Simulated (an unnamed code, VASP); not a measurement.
## Al6H in VASP and in the unnamed code

File INCAR:

```
SYSTEM = Al6H
PREC = Accurate
ENCUT = 520
EDIFF = 1E-6
ISMEAR = 0
SIGMA = 0.1
LREAL = .FALSE.
LASPH = .TRUE.
NELM = 80
ALGO = Normal
ISIF = 2
LWAVE = .FALSE.
LCHARG = .TRUE.
LDIPOL = .TRUE.
IDIPOL = 3
DIPOL = 0.5 0.5 0.307
GGA = PE
LELF = .TRUE.
LVHAR = .TRUE.
LVACPOTAV = .TRUE.
NBANDS = 32
```

KPOINTS

```
regular mesh
0
G
  5 5 1
  0 0 0
```

The input POSCAR:

```
Al6H
1.0
    5.7135165837      0.0000000000      0.0000000000
    0.0000000000      5.7135165837      0.0000000000
    0.0000000000      0.0000000000     22.1746954317
Al H
12 2
Direct
    0.2500000000      0.2500000000      0.1803857921
    0.2500000000      0.7500000000      0.1803857921
    0.7500000000      0.2500000000      0.1803857921
    0.7500000000      0.7500000000      0.1803857921
    0.0000000000      0.0000000000      0.2744050922
    0.0000000000      0.5000000000      0.2744050922
    0.5000000000      0.0000000000      0.2744050922
    0.5000000000      0.5000000000      0.2744050922
    0.2500000000      0.2500000000      0.3686497277
    0.2500000000      0.7500000000      0.3686497277
    0.7500000000      0.2500000000      0.3686497277
    0.7500000000      0.7500000000      0.3686497277
    0.2500000000      0.9343661658      0.5039390717
    0.2500000000      1.0656338342      0.5039390717
```

Input for the unnamed code:

```yaml
crystal:
  lattice:
    - [5.7135165837, 0.0, 0.0]
    - [0.0, 5.7135165837, 0.0]
    - [0.0, 0.0, 22.1746954317]
  atoms:
    - { symbol: Al, position: [0.25, 0.25, 0.1803857921] }
    - { symbol: Al, position: [0.25, 0.75, 0.1803857921] }
    - { symbol: Al, position: [0.75, 0.25, 0.1803857921] }
    - { symbol: Al, position: [0.75, 0.75, 0.1803857921] }
    - { symbol: Al, position: [0.0, 0.0, 0.2744050922] }
    - { symbol: Al, position: [0.0, 0.5, 0.2744050922] }
    - { symbol: Al, position: [0.5, 0.0, 0.2744050922] }
    - { symbol: Al, position: [0.5, 0.5, 0.2744050922] }
    - { symbol: Al, position: [0.25, 0.25, 0.3686497277] }
    - { symbol: Al, position: [0.25, 0.75, 0.3686497277] }
    - { symbol: Al, position: [0.75, 0.25, 0.3686497277] }
    - { symbol: Al, position: [0.75, 0.75, 0.3686497277] }
    - { symbol: H, position: [0.25, 0.9343661658, 0.5039390717] }
    - { symbol: H, position: [0.25, 1.0656338342, 0.5039390717] }
basis:
  ecutwfc: 420
kpoints:
  mp_grid: { grid: [5, 5, 1] }
hamiltonian:
  xc: pbe
  pseudopotentials: { kind: paw, paw: { folder: soft_1 } }
scf:
  occupations: { method: gaussian, width: 0.1 }
output:
  forces: true
  eigenvalues: true
efield:
  axis: 3
  dipole_correction: true
  ramp_width: 0.04
```

Alike in both runs: task single point; functional PBE; k mesh 5 × 5 × 1; occupations gaussian, width 0.1 eV; no spin polarisation.

|  | VASP | unnamed code |
| --- | --- | --- |
| version | VASP 6.6.1 | unnamed code |
| potentials or method | VASP PAW PBE potentials, release 64 (Al, H) | scalar-relativistic, plane waves, PAW |
| plane-wave cutoff (eV) | 520 | 420 |
| valence electrons in the cell | 38 | 38 |

The unnamed code gave:

- gap on the k mesh at the Fermi level (eV): none
- rms of the force components (eV/Å): 0.033
- work function, face that differs most (eV): 4.42

**Question.** Which values does VASP return?

**Answer.** gap on the k mesh at the Fermi level (eV): none; rms of the force components (eV/Å): 0.032; work function, face that differs most (eV): 4.43.

Atom by atom the forces differ by 0.006 eV/Å (rms over components). A gap of «none» marks a metal or a gap that the smearing closes. The functional is the same, so the differences come from potentials, cutoffs and numerics.

Cost of the runs:

- unnamed code: 37 s of wall time on 1 thread of an Arm Neoverse N1, started by `dft run input.yaml --threads 1 --pin off --max-ram 3072MiB --backend cpu --events-out ev --progress --plain --runs-dir out`.

Each run was timed once on a shared host, so it is rough. A run may also have computed things that aren't shown. The unnamed code was a development build. These times show the scale of the cost.
